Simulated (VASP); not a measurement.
# ErBe (Fm-3m) in VASP: relaxation of cell and atoms with PBE

Aim: the relaxation of cell and atoms of ErBe with PBE.

Everything below comes from runs of VASP 6.6.1. Logs are shortened: lines on timing, memory, paths and dates and some standing lists are left out, and cuts for length are marked.

### 1 The cell of the first run

The structure is cubic, space group Fm-3m (No. 225). The conventional cell has a = 5.154 Å, b = 5.154 Å, c = 5.154 Å, α = 90.00°, β = 90.00°, γ = 90.00°. Er (site symmetry m-3m) has 6 Be at 2.58 Å within 3.4 Å. Within 3.4 Å of Be (site symmetry m-3m) lie 6 Er at 2.58 Å.

The cell was generated, and may not be a known phase.

### 2 Relaxation of cell and atoms, PBE

The input, INCAR:

```
SYSTEM = ErBe
  ALGO = Normal
  EDIFF = 1E-7
  EDIFFG = -0.08
  ENCUT = 600
  GGA = PE
  GGA_COMPAT = .FALSE.
  IBRION = 2
  ISIF = 3
  ISMEAR = 0
  LASPH = .TRUE.
  LCHARG = .FALSE.
  LMAXMIX = 6
  LREAL = .FALSE.
  LWAVE = .FALSE.
  NELM = 200
  NELMIN = 4
  NSW = 36
  PREC = Accurate
  SIGMA = 0.2
```

The input, KPOINTS:

```
k-points
0
G
  7 7 7
  0 0 0
```

The input, POSCAR:

```
ErBe
1.0
    0.0000000000      2.5768018000      2.5768018000
    2.5768018000      0.0000000000      2.5768018000
    2.5768018000      2.5768018000      0.0000000000
Er Be
1 1
Direct
    0.5000000000      0.5000000000      0.5000000000
    0.0000000000      0.0000000000      0.0000000000
```

Potentials or basis: VASP PAW PBE potentials, release 64 (Er, Be).

The run is started by

```
cat potpaw_PBE.64/Er/POTCAR potpaw_PBE.64/Be/POTCAR > POTCAR
mpirun -np 1 vasp_std > vasp.out
```

OUTCAR:

```text
SYSTEM = ErBe
   EDIFF = 1E-7
   EDIFFG = -0.08
   ENCUT = 600
   GGA = PE
   IBRION = 2
   ISIF = 3
   ISMEAR = 0
   LASPH = .TRUE.
   LREAL = .FALSE.
   NELM = 200
   NELMIN = 4
   NSW = 36
   PREC = Accurate

 ion  position               nearest neighbor table
   1  0.500  0.500  0.500-   2 2.58   2 2.58   2 2.58   2 2.58   2 2.58   2 2.58
   2  0.000  0.000  0.000-   1 2.58   1 2.58   1 2.58   1 2.58   1 2.58   1 2.58

  LATTYP: Found a face centered cubic cell.
 ALAT       =     5.1536036000

  Lattice vectors:

 A1 = (   0.0000000000,   2.5768018000,   2.5768018000)
 A2 = (   2.5768018000,   0.0000000000,   2.5768018000)
 A3 = (   2.5768018000,   2.5768018000,   0.0000000000)

Analysis of symmetry for initial positions (statically):
=====================================================================
 Subroutine PRICEL returns:
 Original cell was already a primitive cell.

 Routine SETGRP: Setting up the symmetry group for a
 face centered cubic supercell.

 Subroutine GETGRP returns: Found 48 space group operations
 (whereof 48 operations were pure point group operations)
 out of a pool of 48 trial point group operations.

The static configuration has the point symmetry O_h .

Analysis of symmetry for dynamics (positions and initial velocities):
=====================================================================
 Subroutine PRICEL returns:
 Original cell was already a primitive cell.

 Routine SETGRP: Setting up the symmetry group for a
 face centered cubic supercell.

 Subroutine GETGRP returns: Found 48 space group operations
 (whereof 48 operations were pure point group operations)
 out of a pool of 48 trial point group operations.

The dynamic configuration has the point symmetry O_h .

 Subroutine INISYM returns: Found 48 space group operations
 (whereof 48 operations are pure point group operations),
 and found     1 'primitive' translations

----------------------------------------------------------------------------------------

                                     Primitive cell

  volume of cell :      34.2195

  direct lattice vectors                    reciprocal lattice vectors
     0.000000000  2.576801800  2.576801800    -0.194038983  0.194038983  0.194038983
     2.576801800  0.000000000  2.576801800     0.194038983 -0.194038983  0.194038983
     2.576801800  2.576801800  0.000000000     0.194038983  0.194038983 -0.194038983

  length of vectors
     3.644148053  3.644148053  3.644148053     0.336085377  0.336085377  0.336085377

  position of ions in fractional coordinates (direct lattice)
     0.500000000  0.500000000  0.500000000
     0.000000000  0.000000000  0.000000000

  ion indices of the primitive-cell ions
   primitive index   ion index
                 1           1
                 2           2

----------------------------------------------------------------------------------------

 KPOINTS: k-points

Automatic generation of k-mesh.
 Grid dimensions read from file:
 generate k-points for:    7    7    7

 Generating k-lattice:

  Cartesian coordinates                     Fractional coordinates (reciprocal lattice)
    -0.027719855  0.027719855  0.027719855     0.142857143  0.000000000  0.000000000
     0.027719855 -0.027719855  0.027719855     0.000000000  0.142857143  0.000000000
     0.027719855  0.027719855 -0.027719855     0.000000000  0.000000000  0.142857143

  Length of vectors
     0.048012197  0.048012197  0.048012197

  Shift w.r.t. Gamma in fractional coordinates (k-lattice)
     0.000000000  0.000000000  0.000000000

 Subroutine IBZKPT returns following result:
 ===========================================

 Found     20 irreducible k-points:

 Following reciprocal coordinates:
            Coordinates               Weight
  0.000000  0.000000  0.000000      1.000000
  0.142857  0.000000  0.000000      8.000000
  0.285714  0.000000  0.000000      8.000000
  0.428571  0.000000  0.000000      8.000000
  0.142857  0.142857  0.000000      6.000000
  0.285714  0.142857  0.000000     24.000000
[... 12 lines left out ...]
 -0.428571  0.428571  0.142857     24.000000
 -0.285714  0.428571  0.142857     24.000000
   k-points           NKPTS =     20   k-points in BZ     NKDIM =     20   number of bands    NBANDS=     16
   number of dos      NEDOS =    301   number of ions     NIONS =      2
   total plane-waves  NPLWV =  27000
   dimension x,y,z NGX =    30 NGY =   30 NGZ =   30
   dimension x,y,z NGXF=    60 NGYF=   60 NGZF=   60
   ions per type =               1   1
   NGX,Y,Z   is equivalent  to a cutoff of  13.69, 13.69, 13.69 a.u.
   NGXF,Y,Z  is equivalent  to a cutoff of  27.37, 27.37, 27.37 a.u.
 SYSTEM =  ErBe
   PREC   = accura    normal or accurate (medium, high low for compatibility)
   ISTART =      0    job   : 0-new  1-cont  2-samecut
   ICHARG =      2    charge: 1-file 2-atom 10-const
   ISPIN  =      1    spin polarized calculation?
   LNONCOLLINEAR =      F non collinear calculations
   LSORBIT =      F    spin-orbit coupling
   LASPH  =      T    aspherical Exc in radial PAW
   ENCUT  =  600.0 eV  44.10 Ry    6.64 a.u.   7.28  7.28  7.28*2*pi/ulx,y,z
   NELM   =    200;   NELMIN=  4; NELMDL= -5     # of ELM steps
   EDIFF  = 0.1E-06   stopping-criterion for ELM
   LREAL  =      F    real-space projection
   EDIFFG = -.8E-01   stopping-criterion for IOM
   NSW    =     36    number of steps for IOM
   IBRION =      2    ionic relax: 0-MD 1-quasi-New 2-CG
   NFREE  =      1    steps in history (QN), initial steepest desc. (CG)
   ISIF   =      3    stress and relaxation
   ISYM   =      2    0-nonsym 1-usesym 2-fastsym
   POTIM  = 0.5000    time-step for ionic-motion
   TEBEG  =    0.0;   TEEND  =   0.0 temperature during run
   PSTRESS=    0.0 pullay stress
   NELECT =      24.0000    total number of electrons
   NUPDOWN=      -1.0000    fix difference up-down
   EMIN   =  10.00;   EMAX   =-10.00  energy-range for DOS
   EFERMI =   0.00;   METHOD = LEGACY
   ISMEAR =     0;   SIGMA  =   0.20  broadening in eV -4-tet -1-fermi 0-gaus
   EFERMI_NEDOS =   21; number of points for ismear=-14 and -15
   IALGO  =     38    algorithm
   IMIX   =      4    mixing-type and parameters
     AMIX     =   0.40;   BMIX     =  1.00
     AMIX_MAG =   1.60;   BMIX_MAG =  1.00
  volume/ion in A,a.u.               =      17.11       115.46
  Fermi-wavevector in a.u.,A,eV,Ry     =   1.454524  2.748652 28.785031  2.115640
  Thomas-Fermi vector in A             =   2.571665
   LORBIT       =      0    0 simple, 1 ext, 2 COOP (PROOUT), +10 PAW based schemes
   GGA     = PE    functional components
   LHFCALC =     F    Hartree Fock is set to
   AEXX    =    0.0000 exact exchange contribution
   IVDW    =     0    specifies the selected vdW correction
   LEPSILON=     F    determine dielectric tensor
   LRPA    =     F    only Hartree local field effects (RPA)
 conjugate gradient relaxation of ions
 non-spin polarized calculation
 Gauss-broadening in eV      SIGMA  =   0.20
  energy-cutoff  :      600.00
  volume of cell :       34.22
 maximum number of plane-waves:      1155
 NGX is ok and might be reduce to    30

--------------------------------------- Ionic step        1  -------------------------------------------

 number of electron      24.0000009 magnetization

 Free energy of the ion-electron system (eV)
  ---------------------------------------------------
  ext. energy  EPLUGINS =         0.00000000
  ---------------------------------------------------
  free energy    TOTEN  =        -5.89132740 eV

  energy without entropy =       -5.53430634  energy(sigma->0) =       -5.71281687

 E-fermi :   3.1969     XC(G=0): -10.8897

 val. band max:        3.1675494954   @ k =  -0.4286   0.1429   0.0000
 cond. band min:       3.2099301052   @ k =  -0.2857   0.2857   0.0000
 fundamental gap:      0.0423806098
 Fermi energy:         3.1969138584

 k-point     1 :       0.0000    0.0000    0.0000
  band No.  band energies     occupation
      1     -44.4227      2.00000
      2     -18.5234      2.00000
      3     -18.5234      2.00000
      4     -18.5234      2.00000
      5      -3.2333      2.00000
      6       2.8163      1.99288
[... 8 lines left out ...]
     15       6.1090      0.00000
     16       7.9446      0.00000

 k-point     2 :       0.1429    0.0000    0.0000
  band No.  band energies     occupation
      1     -44.4165      2.00000
      2     -18.6372      2.00000
      3     -18.5354      2.00000
      4     -18.5354      2.00000
      5      -2.7652      2.00000
      6       2.7823      1.99663
[... 8 lines left out ...]
     15       5.7482      0.00000
     16       7.0384      0.00000

 k-point     3 :       0.2857    0.0000    0.0000
  band No.  band energies     occupation
      1     -44.4025      2.00000
      2     -18.8818      2.00000
      3     -18.5622      2.00000
      4     -18.5622      2.00000
      5      -1.5737      2.00000
      6       2.5755      1.99999
[... 8 lines left out ...]
     15       4.4615      0.00000
     16       8.1543      0.00000
[... 362 lines left out ...]
  FORCE on cell =-STRESS in cart. coord.  units (eV):
  Direction    XX          YY          ZZ          XY          YZ          ZX
  --------------------------------------------------------------------------------------
  -------------------------------------------------------------------------------------
  Total        0.2698513      0.2698513      0.2698513      0.0000000      0.0000000      0.0000000
  in kB        9.2402691      9.2402691      9.2402691      0.0000000      0.0000000      0.0000000
  external PRESSURE =       9.2402691 kB  Pullay stress =       0.0000000 kB

 VOLUME and BASIS-vectors are now :
 -----------------------------------------------------------------------------
  energy-cutoff  :      600.00
  volume of cell :       46.79
      direct lattice vectors                 reciprocal lattice vectors
     0.000000000  2.860049122  2.860049122    -0.174822172  0.174822172  0.174822172
     2.860049122 -0.000000000  2.860049122     0.174822172 -0.174822172  0.174822172
     2.860049122  2.860049122 -0.000000000     0.174822172  0.174822172 -0.174822172

 POSITION                                       TOTAL-FORCE (eV/Angst)
 -----------------------------------------------------------------------------------
      2.86005      2.86005      2.86005        -0.000000     -0.000000     -0.000000
      5.72010      5.72010      5.72010         0.000000      0.000000      0.000000
 -----------------------------------------------------------------------------------
    total drift:                                0.000000     -0.000000      0.000000

  FREE ENERGIE OF THE ION-ELECTRON SYSTEM (eV)
  ---------------------------------------------------
  free  energy   TOTEN  =        -6.6282943818 eV

  energy  without entropy=       -6.2057684905  energy(sigma->0) =       -6.41703144

--------------------------------------- Ionic step        3  -------------------------------------------

 number of electron      24.0000008 magnetization

 Free energy of the ion-electron system (eV)
  ---------------------------------------------------
  ext. energy  EPLUGINS =         0.00000000
  ---------------------------------------------------
  free energy    TOTEN  =        -6.63136761 eV

  energy without entropy =       -6.20530820  energy(sigma->0) =       -6.41833791

 E-fermi :   1.7692     XC(G=0):  -9.4219

 val. band max:        1.7631484465   @ k =  -0.2857   0.2857   0.0000
 cond. band min:       1.8297385966   @ k =  -0.2857   0.1429   0.0000
 fundamental gap:      0.0665901501
 Fermi energy:         1.7691796358

 k-point     1 :       0.0000    0.0000    0.0000
  band No.  band energies     occupation
      1     -46.2675      2.00000
      2     -20.5133      2.00000
      3     -20.5133      2.00000
      4     -20.5133      2.00000
      5      -3.9479      2.00000
      6       1.4994      1.94358
[... 8 lines left out ...]
     15       4.5132      0.00000
     16       5.7616      0.00000

 k-point     2 :       0.1429    0.0000    0.0000
  band No.  band energies     occupation
      1     -46.2663      2.00000
      2     -20.5469      2.00000
      3     -20.5173      2.00000
      4     -20.5173      2.00000
      5      -3.6181      2.00000
      6       1.4756      1.96212
[... 8 lines left out ...]
     15       4.0313      0.00000
     16       5.1130      0.00000

 k-point     3 :       0.2857    0.0000    0.0000
  band No.  band energies     occupation
      1     -46.2636      2.00000
      2     -20.6209      2.00000
      3     -20.5264      2.00000
      4     -20.5264      2.00000
      5      -2.7019      2.00000
      6       1.2697      1.99959
[... 8 lines left out ...]
     15       3.0118      0.00000
     16       5.9362      0.00000
[... 326 lines left out ...]
  FORCE on cell =-STRESS in cart. coord.  units (eV):
  Direction    XX          YY          ZZ          XY          YZ          ZX
  --------------------------------------------------------------------------------------
  -------------------------------------------------------------------------------------
  Total        0.0399699      0.0399699      0.0399699     -0.0000000     -0.0000000     -0.0000000
  in kB        1.3341056      1.3341056      1.3341056     -0.0000000     -0.0000000     -0.0000000
  external PRESSURE =       1.3341056 kB  Pullay stress =       0.0000000 kB

 VOLUME and BASIS-vectors are now :
 -----------------------------------------------------------------------------
  energy-cutoff  :      600.00
  volume of cell :       48.00
      direct lattice vectors                 reciprocal lattice vectors
     0.000000000  2.884525575  2.884525575    -0.173338730  0.173338730  0.173338730
     2.884525575 -0.000000000  2.884525575     0.173338730 -0.173338730  0.173338730
     2.884525575  2.884525575 -0.000000000     0.173338730  0.173338730 -0.173338730

 POSITION                                       TOTAL-FORCE (eV/Angst)
 -----------------------------------------------------------------------------------
      2.88453      2.88453      2.88453         0.000000     -0.000000     -0.000000
      0.00000      0.00000      0.00000        -0.000000      0.000000      0.000000
 -----------------------------------------------------------------------------------
    total drift:                                0.000000     -0.000000      0.000000

  FREE ENERGIE OF THE ION-ELECTRON SYSTEM (eV)
  ---------------------------------------------------
  free  energy   TOTEN  =        -6.6313676116 eV

  energy  without entropy=       -6.2053082040  energy(sigma->0) =       -6.41833791

 reached required accuracy - stopping structural energy minimisation
```

Wall time 6.8 min (1 thread of Intel Xeon (Emerald Rapids), shared host); peak memory 0.19 GiB.

What came out:

| Quantity | Value |
| --- | --- |
| Free energy | -6.6314 eV |
| Relaxed volume | 24.00 Å³/atom |
| Relaxed cell | a = 4.079 Å, b = 4.079 Å, c = 4.079 Å, α = 60.00°, β = 60.00°, γ = 60.00° |
| Space group after relaxing (to 0.1 Å) | Fm-3m (No. 225) |
| Energy gained by relaxing | 370.0 meV/atom |
| Ionic steps | 3 |
| Pressure after relaxing | 0.1 GPa |
| Band gap on the k mesh | zero (bands 12 and 13 overlap by 0.01 eV) |

The path:
```
step  energy change (eV)  largest force (eV/Å)  pressure (GPa)  volume (Å³)
   1              0.0000                0.0000           21.34        34.22
   2             -0.7370                0.0000            0.92        46.79
   3             -0.7400                0.0000            0.13        48.00
```

Final structure:
```
Er Be
1.0
     0.00000    2.88453    2.88453
     2.88453    0.00000    2.88453
     2.88453    2.88453    0.00000
Er Be
1 1
Cartesian
  2.8845 2.8845 2.8845
  0.0000 0.0000 0.0000
```

Levels at points of the mesh, in eV from the Fermi level:
```csv
k point,band 11,band 12,band 13,band 14,band 15,band 16
"(0.00, 0.00, 0.00)",-0.11,-0.11,2.74,2.74,2.74,3.99
```

Caveat: the volume moved by over 15 % at a fixed basis, so the end points are rough; spin-orbit coupling is left out, which moves the levels of the heavy elements; semilocal functionals describe open f shells poorly, which spoils levels, moments and volumes. Spin polarisation is off, so any magnetic state and its effect on volume and gap are missing.

The gap in the log of VASP goes by the Fermi energy; the results here count the filled bands.